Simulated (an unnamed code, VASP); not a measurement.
# Two plane-wave programs on HfSi2N2

Contents of INCAR:

```
SYSTEM = HfSi2N2
PREC = Accurate
ENCUT = 520
EDIFF = 1E-6
ISMEAR = 0
SIGMA = 0.1
LREAL = .FALSE.
LASPH = .TRUE.
NELM = 100
ALGO = Normal
ISIF = 2
LWAVE = .FALSE.
LCHARG = .FALSE.
GGA = PE
NBANDS = 22
```

The input KPOINTS:

```
Automatic mesh
0
G
  12 12 12
  0 0 0
```

POSCAR

```
HfSi2N2
1.0
    0.0000000000      3.4203974891      3.8056574033
    2.2946024594      0.0000000000      3.8056574033
    2.2946024594      3.4203974891      0.0000000000
Hf Si N
1 2 2
Direct
    0.0000000000      0.0000000000      0.0000000000
    0.7500000000      0.7500000000      0.7500000000
    0.2500000000      0.2500000000      0.2500000000
    0.3232124086      0.3232124086      0.6767875914
    0.6767875914      0.6767875914      0.3232124086
```

Input for the unnamed code:

```yaml
crystal:
  lattice:
    - [0.0, 3.4203974891, 3.8056574033]
    - [2.2946024594, 0.0, 3.8056574033]
    - [2.2946024594, 3.4203974891, 0.0]
  atoms:
    - { symbol: Hf, position: [0.0, 0.0, 0.0] }
    - { symbol: Si, position: [0.75, 0.75, 0.75] }
    - { symbol: Si, position: [0.25, 0.25, 0.25] }
    - { symbol: "N", position: [0.3232124086, 0.3232124086, 0.6767875914] }
    - { symbol: "N", position: [0.6767875914, 0.6767875914, 0.3232124086] }
basis:
  ecutwfc: 420
kpoints:
  mp_grid: { grid: [12, 12, 12] }
hamiltonian:
  xc: pbe
scf:
  occupations: { method: gaussian, width: 0.1 }
  convergence: { dr2_threshold: 1.0e-11 }
output:
  forces: true
  eigenvalues: true
  stress: true
```

Alike in both runs: task single point; functional PBE; k mesh 12 × 12 × 12; occupations gaussian, width 0.1 eV; no spin polarisation.

|  | VASP | unnamed code |
| --- | --- | --- |
| version | VASP 6.6.1 | unnamed code |
| potentials or method | VASP PAW PBE potentials, release 64 (Hf_pv, Si, N) | scalar-relativistic, plane waves, PAW |
| plane-wave cutoff (eV) | 520 | 420 |
| valence electrons in the cell | 28 | 44 |

|  | VASP | unnamed code | unnamed code less VASP |
| --- | --- | --- | --- |
| gap on the k mesh at the Fermi level (eV) | none | none | - |
| pressure (GPa) | -0.6 | 0.0 | +0.60 |
| traceless stress, the component that is largest in VASP (GPa) | 0.44 | -0.01 | -0.457 |
| rms of the force components (eV/Å) | 0.004 | 0.000 | -0.0033 |

Atom by atom the forces differ by 0.004 eV/Å (rms over components). A gap of «none» marks a metal or a gap that the smearing closes. VASP's potentials hold 28 valence electrons a cell and the unnamed code's 44, so a difference there can come from the potentials and not from the codes.

Spin-orbit coupling is off throughout.

Time and hardware:

|  | unnamed code | VASP |
| --- | --- | --- |
| wall time | 73 s | not given |
| run on | 1 thread | 1 core |
| processor | Intel Xeon at 2.5 GHz (Skylake/Cascade Lake) | Intel Xeon 6975P-C (Granite Rapids) |
| launch command | `dft run input.yaml --threads 1 --pin off --max-ram 2560MiB --backend cpu --events-out ev --progress --plain --runs-dir out` | `mpirun -np 1 vasp_std > vasp.out` |

Each run was timed once on a host shared with other jobs, which can slow it. A time includes anything else that the run computed. The unnamed code was a development build. These times show the scale of the cost.
